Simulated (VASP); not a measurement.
# AlGa3O6 (R3) in VASP: further runs, part 2 of 2

VASP 6.6.1.

## Step 3: Single point, r2SCAN

POSCAR reads:

```
AlGa3O6
1.0
    2.4719906839      1.4272044868      4.4449979524
   -2.4719906839      1.4272044868      4.4449979524
    0.0000000000     -2.8544089735      4.4449979524
Al Ga O
1 3 6
Direct
    0.3504553288      0.3504553288      0.3504553288
    0.1409985791      0.1409985791      0.1409985791
    0.6449755360      0.6449755360      0.6449755360
    0.8554365698      0.8554365698      0.8554365698
    0.5528398111      0.9567095706      0.2485773714
    0.2485773714      0.5528398111      0.9567095706
    0.9567095706      0.2485773714      0.5528398111
    0.4477931183      0.0660857918      0.7361283231
    0.7361283231      0.4477931183      0.0660857918
    0.0660857918      0.7361283231      0.4477931183
```

INCAR.step1 reads:

```
PREC = Accurate
ENCUT = 520
ISMEAR = 0
SIGMA = 0.02
LREAL = F
LASPH = T
NELM = 60
NBANDS = 50
GGA = PE
ALGO = Normal
EDIFF = 1E-4
LWAVE = T
LCHARG = F
```

INCAR.step2 reads:

```
PREC = Accurate
ENCUT = 520
EDIFF = 1E-6
ISMEAR = 0
SIGMA = 0.02
LREAL = F
LASPH = T
NELM = 60
ALGO = Normal
ISIF = 2
LWAVE = F
LCHARG = T
METAGGA = R2SCAN
LMIXTAU = T
LELF = T
LVHAR = T
NBANDS = 50
ISTART = 1
```

KPOINTS reads:

```
regular mesh
0
Gamma
  6 6 6
```

Potentials or basis: VASP PAW PBE potentials, release 64 (Al, Ga_d, O).

Run with:

```
$ cat potpaw_PBE.64/Al/POTCAR potpaw_PBE.64/Ga_d/POTCAR potpaw_PBE.64/O/POTCAR > POTCAR
$ cp INCAR.step1 INCAR
$ mpirun -np 1 vasp_std > vasp.out
$ cp INCAR.step2 INCAR
$ mpirun -np 1 vasp_std > vasp.out
```

OUTCAR:

```text
PREC = Accurate
   ENCUT = 520
   EDIFF = 1E-6
   ISMEAR = 0
   LREAL = F
   LASPH = T
   NELM = 60
   ISIF = 2
   METAGGA = R2SCAN
   ISTART = 1

 ion  position               nearest neighbor table
   1  0.350  0.350  0.350-   8 1.88   9 1.88  10 1.88   6 1.97   7 1.97   5 1.97   2 2.79   3 2.90
                             3 2.90   3 2.90
   2  0.141  0.141  0.141-   8 1.92  10 1.92   9 1.92   7 2.10   6 2.10   5 2.10   1 2.79
   3  0.645  0.645  0.645-   5 1.92   6 1.92   7 1.92   9 2.07  10 2.07   8 2.07   4 2.81   1 2.90
                             1 2.90   1 2.90
   4  0.855  0.855  0.855-   5 1.93   7 1.93   6 1.93  10 2.08   9 2.08   8 2.08   3 2.81
   5  0.553  0.957  0.249-   3 1.92   4 1.93   1 1.97   2 2.10
   6  0.249  0.553  0.957-   3 1.92   4 1.93   1 1.97   2 2.10
   7  0.957  0.249  0.553-   3 1.92   4 1.93   1 1.97   2 2.10
   8  0.448  0.066  0.736-   1 1.88   2 1.92   3 2.07   4 2.08
   9  0.736  0.448  0.066-   1 1.88   2 1.92   3 2.07   4 2.08
  10  0.066  0.736  0.448-   1 1.88   2 1.92   3 2.07   4 2.08

  LATTYP: Found a trigonal (rhomboedric) cell.
 ALAT       =     5.2825805612
 COS(alpha) =     0.5620430756
[... 208 lines left out ...]
      3     -13.4629      2.00000
      4     -13.4593      2.00000
      5     -13.2439      2.00000
      6     -13.2439      2.00000
[... 1261 lines left out ...]
     49      18.0029      0.00000
     50      18.2372      0.00000

 [... further k-points ...]

------------------------ aborting loop because EDIFF is reached ----------------------------------------

  FORCE on cell =-STRESS in cart. coord.  units (eV):
  Direction    XX          YY          ZZ          XY          YZ          ZX
  --------------------------------------------------------------------------------------
  -------------------------------------------------------------------------------------
  Total       -0.2521731     -0.2521731     -0.1125569     -0.0000215     -0.0000000      0.0000000
  in kB       -4.2939151     -4.2939151     -1.9165799     -0.0003657     -0.0000000      0.0000000
  external PRESSURE =      -3.5014701 kB  Pullay stress =       0.0000000 kB

 VOLUME and BASIS-vectors are now :
 -----------------------------------------------------------------------------
  energy-cutoff  :      520.00
  volume of cell :       94.09
      direct lattice vectors                 reciprocal lattice vectors
     2.471990684  1.427204487  4.444997952     0.202266134  0.116778407  0.074990661
    -2.471990684  1.427204487  4.444997952    -0.202266134  0.116778407  0.074990661
     0.000000000 -2.854408974  4.444997952     0.000000000 -0.233556814  0.074990661

 POSITION                                       TOTAL-FORCE (eV/Angst)
 -----------------------------------------------------------------------------------
      0.00000      0.00000      4.67332         0.000000     -0.000000     -0.012725
      0.00000      0.00000      1.88022         0.000000      0.000000      0.088196
      0.00000      0.00000      8.60074         0.000000      0.000000      0.042165
      0.00000      0.00000     11.40724         0.000000     -0.000000     -0.031818
     -0.99836      1.44489      7.81487        -0.015616     -0.001975      0.032030
     -0.75213     -1.58705      7.81487         0.009518     -0.012536      0.032030
      1.75050      0.14216      7.81487         0.006097      0.014511      0.032030
      0.94358     -1.36780      5.55628        -0.061732      0.072162     -0.060636
      0.71276      1.50106      5.55628        -0.031628     -0.089542     -0.060636
     -1.65634     -0.13326      5.55628         0.093360      0.017380     -0.060636
 -----------------------------------------------------------------------------------
    total drift:                               -0.000000      0.000001     -0.004049

  FREE ENERGIE OF THE ION-ELECTRON SYSTEM (eV)
  ---------------------------------------------------
  free  energy   TOTEN  =      -100.7556045403 eV

  energy  without entropy=     -100.7556045403  energy(sigma->0) =     -100.75560454
```

OSZICAR.step1:

```text
N       E                     dE             d eps       ncg     rms          rms(c)
DAV:   1     0.974655681802E+03    0.97466E+03   -0.35839E+04  4858   0.272E+03
DAV:   2     0.120533154075E+03   -0.85412E+03   -0.79102E+03  4216   0.714E+02
DAV:   3    -0.590948746012E+02   -0.17963E+03   -0.17455E+03  4566   0.231E+02
DAV:   4    -0.714084320519E+02   -0.12314E+02   -0.12186E+02  5154   0.659E+01
DAV:   5    -0.718170379804E+02   -0.40861E+00   -0.40792E+00  5280   0.118E+01    0.174E+01
DAV:   6    -0.629714326121E+02    0.88456E+01   -0.28097E+01  7336   0.626E+01    0.475E+00
DAV:   7    -0.631322652518E+02   -0.16083E+00   -0.28978E+00  4752   0.945E+00    0.331E+00
DAV:   8    -0.631255457811E+02    0.67195E-02   -0.46462E-01  6024   0.676E+00    0.117E+00
DAV:   9    -0.630979769996E+02    0.27569E-01   -0.11485E-01  6360   0.519E+00    0.227E-01
DAV:  10    -0.630986916137E+02   -0.71461E-03   -0.15284E-02  5848   0.105E+00    0.154E-01
DAV:  11    -0.630988850523E+02   -0.19344E-03   -0.22437E-03  4822   0.576E-01    0.464E-02
DAV:  12    -0.630988981754E+02   -0.13123E-04   -0.19491E-04  3464   0.285E-01
   1 F= -.63098898E+02 E0= -.63098898E+02  d E =-.506866E-15
```

It took 11 min on 1 thread of Intel Xeon Platinum 8488C (Sapphire Rapids), shared host; peak memory 0.35 GiB.

Results:

| Property | Result |
| --- | --- |
| Free energy | -100.7556 eV |
| Pressure | -0.4 GPa |
| Largest force | 0.113 eV/Å |
| Band gap on the k mesh | 4.11 eV (least direct gap 4.29 eV) |

Forces in eV/Å, atoms in the order of the input:
```
Al   0.000  0.000 -0.013
Ga   0.000  0.000  0.088
Ga   0.000  0.000  0.042
Ga   0.000  0.000 -0.032
O   -0.016 -0.002  0.032
O    0.010 -0.013  0.032
O    0.006  0.015  0.032
O   -0.062  0.072 -0.061
O   -0.032 -0.090 -0.061
O    0.093  0.017 -0.061
```

Caveat: the PAW data sets were made with another functional, which shifts forces and pressure a little. A k mesh can miss the band edges.
